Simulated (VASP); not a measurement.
Here is a VASP 6.6.1 calculation.

Contents of INCAR:

```
SYSTEM = NaI
  PREC = Accurate
  ENCUT = 520
  EDIFF = 1E-6
  ISMEAR = -1
  SIGMA = 0.112
  LREAL = Auto
  LASPH = .True.
  NELM = 60
  ALGO = Normal
  ISIF = 2
  LWAVE = .False.
  LCHARG = .True.
  GGA = PS
  LELF = .True.
  LVHAR = .True.
  NBANDS = 70
```

Contents of KPOINTS:

```
regular mesh
0
Gamma
  2 2 2
  0 0 0
```

File POSCAR:

```
NaI
1.0
    0.0000000000      6.4592560660      6.4592560660
    6.4592560660      0.0000000000      6.4592560660
    6.4592560660      6.4592560660      0.0000000000
Na I
8 8
Direct
   -0.0176419697     -0.0160626857      0.0148690498
   -0.0326264353     -0.0317339176      0.5279732627
    0.0351031137      0.4852212032     -0.0435918621
   -0.0295329676      0.4700691487      0.5270882537
    0.5067521657     -0.0212928546      0.0114211295
    0.5259190788     -0.0502457244      0.5270148706
    0.4924514476      0.5295673318     -0.0014083665
    0.5708727851      0.4499481783      0.5121694304
    0.2542736320      0.2313223821      0.2727463476
    0.2537238009      0.2381998769      0.7548587562
    0.2519070282      0.7376112591      0.2562065946
    0.2493555734      0.7577828546      0.7266506316
    0.7500623834      0.2631460934      0.2490797676
    0.7366923453      0.2699336398      0.7522750995
    0.7569867102      0.7707088787      0.2426483768
    0.7444028307      0.7610686819      0.7440123833
```

Potentials or basis: VASP PAW PBE potentials, release 64 (Na_pv, I).

The run is started by

```bash
$ cat potpaw_PBE.64/Na_pv/POTCAR potpaw_PBE.64/I/POTCAR > POTCAR
$ mpirun -np 1 vasp_std > vasp.out
```

**Question.** Estimate the pressure.

**Answer.** 0.7 GPa.

**Question.** What does it give for the largest force?

**Answer.** 1.426 eV/Å.

**Question.** Estimate the band gap on the k mesh.

**Answer.** 3.16 eV.

Forces in eV/Å, atoms in the order of the input:
```
Na  -0.013  0.140  0.633
Na  -0.124 -0.033  0.977
Na   0.376  0.242 -0.082
Na  -0.226  0.130  0.823
Na   0.306 -0.122 -0.104
Na   0.218 -0.826  0.146
Na  -0.069  0.035 -0.356
Na   0.132 -1.419 -0.065
I   -0.051 -0.176  0.068
I   -0.305  0.024 -0.030
I    0.137 -0.038 -0.027
I    0.053  0.197 -0.180
I   -0.290 -0.008  0.001
I    0.151  1.191 -0.662
I   -0.266  0.081 -0.567
I   -0.027  0.582 -0.575
```

Caveat: the k points lie up to 0.42 Å⁻¹ apart; the atoms stand as in a frame of molecular dynamics; the PAW data sets were made with another functional, which shifts forces and pressure a little; spin-orbit coupling is left out, which moves the levels of the heavy elements.

The PBEsol single point behind this (16 atoms in its input) took 5.3 min of wall time on one MPI rank of AMD EPYC 9R45 (Zen 5). The host was shared, so the time is rough.
